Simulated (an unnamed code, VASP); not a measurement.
# Ba4N: VASP beside the unnamed code

The input INCAR:

```
  PREC = Accurate
  ENCUT = 600
  EDIFF = 1E-6
  ISMEAR = 0
  SIGMA = 0.1
  LREAL = False
  LASPH = True
  NELM = 100
  ALGO = Normal
  ISIF = 3
  LWAVE = False
  LCHARG = False
  GGA = PE
  IBRION = 2
  NSW = 90
  EDIFFG = -0.04
```

The input KPOINTS:

```
regular mesh
0
Gamma
  4 4 4
```

Contents of POSCAR:

```
Ba4N
1.0
    5.4987344400      0.0000000000      0.0000000000
    0.0000000000      5.4987344400      0.0000000000
    0.0000000000      0.0000000000      5.4987344400
Ba N
4 1
Direct
    0.0000000000      0.5000000000      0.5000000000
    0.5000000000      0.0000000000      0.5000000000
    0.5000000000      0.5000000000      0.0000000000
    0.0000000000      0.0000000000      0.0000000000
    0.5000000000      0.5000000000      0.5000000000
```

Input for the unnamed code:

```yaml
crystal:
  lattice:
    - [5.49873444, 0.0, 0.0]
    - [0.0, 5.49873444, 0.0]
    - [0.0, 0.0, 5.49873444]
  atoms:
    - { symbol: Ba, position: [0.0, 0.5, 0.5] }
    - { symbol: Ba, position: [0.5, 0.0, 0.5] }
    - { symbol: Ba, position: [0.5, 0.5, 0.0] }
    - { symbol: Ba, position: [0.0, 0.0, 0.0] }
    - { symbol: "N", position: [0.5, 0.5, 0.5] }
basis:
  ecutwfc: 420
kpoints:
  mp_grid: { grid: [4, 4, 4] }
hamiltonian:
  xc: pbe
scf:
  occupations: { method: gaussian, width: 0.1 }
  lower_state_search: "off"
output:
  forces: true
  stress: true
  eigenvalues: true
relax:
  adjacent_minimum: "off"
  f_tol: 0.04
  max_steps: 70
  cell: { stress_tol: 0.4 }
```

Alike in both runs: task relaxation of cell and atoms; functional PBE; k mesh 4 × 4 × 4; occupations gaussian, width 0.1 eV; no spin polarisation.

|  | VASP | unnamed code |
| --- | --- | --- |
| version | VASP 6.6.1 | unnamed code |
| potentials or method | VASP PAW PBE potentials, release 64 (Ba_sv, N) | scalar-relativistic, plane waves, PAW |
| plane-wave cutoff (eV) | 600 | 420 |
| valence electrons in the cell | 45 | 45 |

|  | VASP | unnamed code | unnamed code less VASP |
| --- | --- | --- | --- |
| gap on the k mesh at the Fermi level, each at its own relaxed structure (eV) | none | none | - |
| relaxed volume (Å³/atom) | 42.40 | 41.10 | -1.299 |
| relaxed length of the cell vector where the two differ most in proportion (Å) | 5.963 | 5.901 | -0.0615 |

A gap of «none» marks a metal or a gap that the smearing closes.

Neither program's run includes spin-orbit coupling. Noted on VASP's run: the volume moved by over 15 %.

How long it took:

- unnamed code: 62 s of wall time on 1 thread of an Intel Xeon Platinum 8488C (Sapphire Rapids), started by `dft run input.yaml --threads 1 --pin off --max-ram 2048MiB --backend cpu --events-out ev --progress --plain --runs-dir out`.

Each run was timed once on a shared host, so it is rough. The unnamed code's time covers its whole relaxation, of 6 steps. The unnamed code was a development build. These times show the scale of the cost.
